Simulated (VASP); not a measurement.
# KTaO3 (Pm-3m) in VASP: single point with PBE

Aim: the single point of KTaO3 with PBE.

All numbers are computed with VASP 6.6.1; they aren't measurements. Logs are shortened: lines on timing, memory, paths and dates and some standing lists are left out, and cuts for length are marked.

### 1 The cell of the first run

The structure is cubic, space group Pm-3m (No. 221). The conventional cell has a = 3.988 Å, b = 3.988 Å, c = 3.988 Å, α = 90.00°, β = 90.00°, γ = 90.00°. Within 3.7 Å of K (site symmetry m-3m) lie 12 O at 2.82 Å and 8 Ta at 3.45 Å. Within 2.6 Å of Ta (site symmetry m-3m) lie 6 O at 1.99 Å. Within 2.6 Å of O (site symmetry 4/mmm) lie 2 Ta at 1.99 Å.

### 2 Single point, PBE

Input file INCAR:

```
  ALGO = Normal
  EDIFF = 1E-6
  ENCUT = 600
  GGA = PE
  GGA_COMPAT = False
  ISIF = 2
  ISMEAR = 0
  LASPH = True
  LCHARG = False
  LREAL = False
  LWAVE = False
  NBANDS = 27
  NELM = 120
  PREC = Accurate
  SIGMA = 0.01
```

Input file KPOINTS:

```
k-points
0
Gamma
  6 6 6
```

Input file POSCAR:

```
KTaO3
1.0
    3.9883000000      0.0000000000      0.0000000000
    0.0000000000      3.9883000000      0.0000000000
    0.0000000000      0.0000000000      3.9883000000
K Ta O
1 1 3
Direct
    0.5000000000      0.5000000000      0.5000000000
    0.0000000000      0.0000000000      0.0000000000
    0.5000000000      0.0000000000      0.0000000000
    0.0000000000      0.5000000000      0.0000000000
    0.0000000000      0.0000000000      0.5000000000
```

Potentials or basis: VASP PAW PBE potentials, release 64 (K_sv, Ta_pv, O).

Command:

```sh
> cat potpaw_PBE.64/K_sv/POTCAR potpaw_PBE.64/Ta_pv/POTCAR potpaw_PBE.64/O/POTCAR > POTCAR
> mpirun -np 1 vasp_std > vasp.out
```

OUTCAR:

```text
EDIFF = 1E-6
   ENCUT = 600
   GGA = PE
   ISIF = 2
   ISMEAR = 0
   LASPH = True
   LREAL = False
   NELM = 120
   PREC = Accurate

 ion  position               nearest neighbor table
   1  0.500  0.500  0.500-   3 2.82   4 2.82   5 2.82   3 2.82   4 2.82   3 2.82   5 2.82   3 2.82
                             4 2.82   5 2.82   4 2.82   5 2.82   2 3.45   2 3.45   2 3.45   2 3.45
   2  0.000  0.000  0.000-   3 1.99   4 1.99   5 1.99   5 1.99   4 1.99   3 1.99   1 3.45   1 3.45
                             1 3.45   1 3.45   1 3.45   1 3.45   1 3.45   1 3.45
   3  0.500  0.000  0.000-   2 1.99   2 1.99   1 2.82   1 2.82   1 2.82   1 2.82
   4  0.000  0.500  0.000-   2 1.99   2 1.99   1 2.82   1 2.82   1 2.82   1 2.82
   5  0.000  0.000  0.500-   2 1.99   2 1.99   1 2.82   1 2.82   1 2.82   1 2.82

  LATTYP: Found a simple cubic cell.
 ALAT       =     3.9883000000

  Lattice vectors:

 A1 = (   3.9883000000,   0.0000000000,   0.0000000000)
 A2 = (   0.0000000000,   3.9883000000,   0.0000000000)
 A3 = (   0.0000000000,   0.0000000000,   3.9883000000)

Analysis of symmetry for initial positions (statically):
=====================================================================
 Subroutine PRICEL returns:
 Original cell was already a primitive cell.

 Routine SETGRP: Setting up the symmetry group for a
 simple cubic supercell.

 Subroutine GETGRP returns: Found 48 space group operations
 (whereof 48 operations were pure point group operations)
 out of a pool of 48 trial point group operations.

The static configuration has the point symmetry O_h .

Analysis of symmetry for dynamics (positions and initial velocities):
=====================================================================
 Subroutine PRICEL returns:
 Original cell was already a primitive cell.

 Routine SETGRP: Setting up the symmetry group for a
 simple cubic supercell.

 Subroutine GETGRP returns: Found 48 space group operations
 (whereof 48 operations were pure point group operations)
 out of a pool of 48 trial point group operations.

The dynamic configuration has the point symmetry O_h .

 Subroutine INISYM returns: Found 48 space group operations
 (whereof 48 operations are pure point group operations),
 and found     1 'primitive' translations

----------------------------------------------------------------------------------------

                                     Primitive cell

  volume of cell :      63.4400

  direct lattice vectors                    reciprocal lattice vectors
     3.988300000  0.000000000  0.000000000     0.250733395  0.000000000  0.000000000
     0.000000000  3.988300000  0.000000000     0.000000000  0.250733395  0.000000000
     0.000000000  0.000000000  3.988300000     0.000000000  0.000000000  0.250733395

  length of vectors
     3.988300000  3.988300000  3.988300000     0.250733395  0.250733395  0.250733395

  position of ions in fractional coordinates (direct lattice)
     0.500000000  0.500000000  0.500000000
     0.000000000  0.000000000  0.000000000
     0.500000000  0.000000000  0.000000000
     0.000000000  0.500000000  0.000000000
     0.000000000  0.000000000  0.500000000

  ion indices of the primitive-cell ions
   primitive index   ion index
                 1           1
                 2           2
                 3           3
                 4           4
                 5           5

----------------------------------------------------------------------------------------

 KPOINTS: k-points

Automatic generation of k-mesh.
 Grid dimensions read from file:
 generate k-points for:    6    6    6

 Generating k-lattice:

  Cartesian coordinates                     Fractional coordinates (reciprocal lattice)
     0.041788899  0.000000000  0.000000000     0.166666667  0.000000000  0.000000000
     0.000000000  0.041788899  0.000000000     0.000000000  0.166666667  0.000000000
     0.000000000  0.000000000  0.041788899     0.000000000  0.000000000  0.166666667

  Length of vectors
     0.041788899  0.041788899  0.041788899

  Shift w.r.t. Gamma in fractional coordinates (k-lattice)
     0.000000000  0.000000000  0.000000000

 Subroutine IBZKPT returns following result:
 ===========================================

 Found     20 irreducible k-points:

 Following reciprocal coordinates:
            Coordinates               Weight
  0.000000  0.000000  0.000000      1.000000
  0.166667  0.000000  0.000000      6.000000
  0.333333  0.000000  0.000000      6.000000
  0.500000  0.000000  0.000000      3.000000
  0.166667  0.166667  0.000000     12.000000
  0.333333  0.166667  0.000000     24.000000
[... 12 lines left out ...]
  0.500000  0.500000  0.333333      6.000000
  0.500000  0.500000  0.500000      1.000000
   k-points           NKPTS =     20   k-points in BZ     NKDIM =     20   number of bands    NBANDS=     27
   number of dos      NEDOS =    301   number of ions     NIONS =      5
   total plane-waves  NPLWV =  32768
   dimension x,y,z NGX =    32 NGY =   32 NGZ =   32
   dimension x,y,z NGXF=    64 NGYF=   64 NGZF=   64
   ions per type =               1   1   3
   NGX,Y,Z   is equivalent  to a cutoff of  13.34, 13.34, 13.34 a.u.
   NGXF,Y,Z  is equivalent  to a cutoff of  26.68, 26.68, 26.68 a.u.
 SYSTEM =  unknown system
   PREC   = accura    normal or accurate (medium, high low for compatibility)
   ISTART =      0    job   : 0-new  1-cont  2-samecut
   ICHARG =      2    charge: 1-file 2-atom 10-const
   ISPIN  =      1    spin polarized calculation?
   LNONCOLLINEAR =      F non collinear calculations
   LSORBIT =      F    spin-orbit coupling
   LASPH  =      T    aspherical Exc in radial PAW
   ENCUT  =  600.0 eV  44.10 Ry    6.64 a.u.   7.97  7.97  7.97*2*pi/ulx,y,z
   NELM   =    120;   NELMIN=  2; NELMDL= -5     # of ELM steps
   EDIFF  = 0.1E-05   stopping-criterion for ELM
   LREAL  =      F    real-space projection
   EDIFFG = 0.1E-04   stopping-criterion for IOM
   NSW    =      0    number of steps for IOM
   IBRION =     -1    ionic relax: 0-MD 1-quasi-New 2-CG
   NFREE  =      0    steps in history (QN), initial steepest desc. (CG)
   ISIF   =      2    stress and relaxation
   ISYM   =      2    0-nonsym 1-usesym 2-fastsym
   POTIM  = 0.5000    time-step for ionic-motion
   TEBEG  =    0.0;   TEEND  =   0.0 temperature during run
   PSTRESS=    0.0 pullay stress
   NELECT =      38.0000    total number of electrons
   NUPDOWN=      -1.0000    fix difference up-down
   EMIN   =  10.00;   EMAX   =-10.00  energy-range for DOS
   EFERMI =   0.00;   METHOD = LEGACY
   ISMEAR =     0;   SIGMA  =   0.01  broadening in eV -4-tet -1-fermi 0-gaus
   EFERMI_NEDOS =   21; number of points for ismear=-14 and -15
   IALGO  =     38    algorithm
   IMIX   =      4    mixing-type and parameters
     AMIX     =   0.40;   BMIX     =  1.00
     AMIX_MAG =   1.60;   BMIX_MAG =  1.00
  volume/ion in A,a.u.               =      12.69        85.62
  Fermi-wavevector in a.u.,A,eV,Ry     =   1.380008  2.607837 25.911228  1.904422
  Thomas-Fermi vector in A             =   2.504925
   LORBIT       =      0    0 simple, 1 ext, 2 COOP (PROOUT), +10 PAW based schemes
   GGA     = PE    functional components
   LHFCALC =     F    Hartree Fock is set to
   AEXX    =    0.0000 exact exchange contribution
   IVDW    =     0    specifies the selected vdW correction
   LEPSILON=     F    determine dielectric tensor
   LRPA    =     F    only Hartree local field effects (RPA)
 non-spin polarized calculation
 Gauss-broadening in eV      SIGMA  =   0.01
  energy-cutoff  :      600.00
  volume of cell :       63.44
 maximum number of plane-waves:      2176
 NGX is ok and might be reduce to    32

 number of electron      37.9999990 magnetization

 Free energy of the ion-electron system (eV)
  ---------------------------------------------------
  ext. energy  EPLUGINS =         0.00000000
  ---------------------------------------------------
  free energy    TOTEN  =       -41.03717589 eV

  energy without entropy =      -41.03717589  energy(sigma->0) =      -41.03717589

 E-fermi :   1.8898     XC(G=0): -10.8737

 val. band max:        1.8006953123   @ k =   0.5000   0.5000   0.5000
 cond. band min:       3.9768487110   @ k =   0.0000   0.0000   0.0000
 fundamental gap:      2.1761533988
 Fermi energy:         1.8897777149

 k-point     1 :       0.0000    0.0000    0.0000
  band No.  band energies     occupation
      1     -32.3237      2.00000
      2     -32.3237      2.00000
      3     -32.3237      2.00000
      4     -25.5208      2.00000
      5     -15.7511      2.00000
      6     -15.0442      2.00000
[... 19 lines left out ...]
     26       9.8656      0.00000
     27       9.8656      0.00000

 k-point     2 :       0.1667    0.0000    0.0000
  band No.  band energies     occupation
      1     -32.3466      2.00000
      2     -32.3229      2.00000
      3     -32.3229      2.00000
      4     -25.5138      2.00000
      5     -15.6819      2.00000
      6     -15.0385      2.00000
[... 19 lines left out ...]
     26      10.2054      0.00000
     27      10.2916      0.00000

 k-point     3 :       0.3333    0.0000    0.0000
  band No.  band energies     occupation
      1     -32.3919      2.00000
      2     -32.3211      2.00000
      3     -32.3211      2.00000
      4     -25.4999      2.00000
      5     -15.6417      2.00000
      6     -15.0271      2.00000
[... 19 lines left out ...]
     26      10.9274      0.00000
     27      11.8337      0.00000

 k-point     4 :       0.5000    0.0000    0.0000
  band No.  band energies     occupation
      1     -32.4143      2.00000
      2     -32.3202      2.00000
      3     -32.3202      2.00000
      4     -25.4929      2.00000
      5     -15.6465      2.00000
      6     -15.0214      2.00000
[... 19 lines left out ...]
     26      11.3160      0.00000
     27      12.2726      0.00000
[... 396 lines left out ...]
      4     -25.4709      2.00000
      5     -14.5551      2.00000
      6     -14.3653      2.00000
[... 19 lines left out ...]
     26      13.0715      0.00000
     27      13.2207      0.00000

 k-point    19 :       0.5000    0.5000    0.3333
  band No.  band energies     occupation
      1     -32.4068      2.00000
      2     -32.4068      2.00000
      3     -32.3838      2.00000
      4     -25.4671      2.00000
      5     -14.4411      2.00000
      6     -14.1350      2.00000
[... 19 lines left out ...]
     26      12.9539      0.00000
     27      13.4470      0.00000

 k-point    20 :       0.5000    0.5000    0.5000
  band No.  band energies     occupation
      1     -32.4058      2.00000
      2     -32.4058      2.00000
      3     -32.4058      2.00000
      4     -25.4632      2.00000
      5     -14.1129      2.00000
      6     -14.1129      2.00000
[... 19 lines left out ...]
     26      12.6633      0.00000
     27      13.9896      0.00000

------------------------ aborting loop because EDIFF is reached ----------------------------------------

  FORCE on cell =-STRESS in cart. coord.  units (eV):
  Direction    XX          YY          ZZ          XY          YZ          ZX
  --------------------------------------------------------------------------------------
  -------------------------------------------------------------------------------------
  Total        2.3370678      2.3370678      2.3370678     -0.0000000     -0.0000000      0.0000000
  in kB       59.0226147     59.0226147     59.0226147     -0.0000000     -0.0000000      0.0000000
  external PRESSURE =      59.0226147 kB  Pullay stress =       0.0000000 kB

 VOLUME and BASIS-vectors are now :
 -----------------------------------------------------------------------------
  energy-cutoff  :      600.00
  volume of cell :       63.44
      direct lattice vectors                 reciprocal lattice vectors
     3.988300000  0.000000000  0.000000000     0.250733395  0.000000000  0.000000000
     0.000000000  3.988300000  0.000000000     0.000000000  0.250733395  0.000000000
     0.000000000  0.000000000  3.988300000     0.000000000  0.000000000  0.250733395

 POSITION                                       TOTAL-FORCE (eV/Angst)
 -----------------------------------------------------------------------------------
      1.99415      1.99415      1.99415         0.000000      0.000000      0.000000
      0.00000      0.00000      0.00000         0.000000      0.000000      0.000000
      1.99415      0.00000      0.00000         0.000000      0.000000      0.000000
      0.00000      1.99415      0.00000         0.000000      0.000000      0.000000
      0.00000      0.00000      1.99415         0.000000      0.000000      0.000000
 -----------------------------------------------------------------------------------
    total drift:                                0.000000      0.000000     -0.000000

  FREE ENERGIE OF THE ION-ELECTRON SYSTEM (eV)
  ---------------------------------------------------
  free  energy   TOTEN  =       -41.0371758867 eV

  energy  without entropy=      -41.0371758867  energy(sigma->0) =      -41.03717589
```

Run time: 37 s. Hardware: 1 thread of Intel Xeon 8481C, shared host; peak memory 0.2 GiB.

Results:

```
Free energy            : -41.0372 eV
Pressure               : 5.9 GPa
Band gap on the k mesh : 2.18 eV (least direct gap 2.80 eV)
```

Caveat: the cell stands under pressure; spin-orbit coupling is left out, which moves the levels of the heavy elements. PBE gaps usually lie below the measured ones, often by a third to a half.
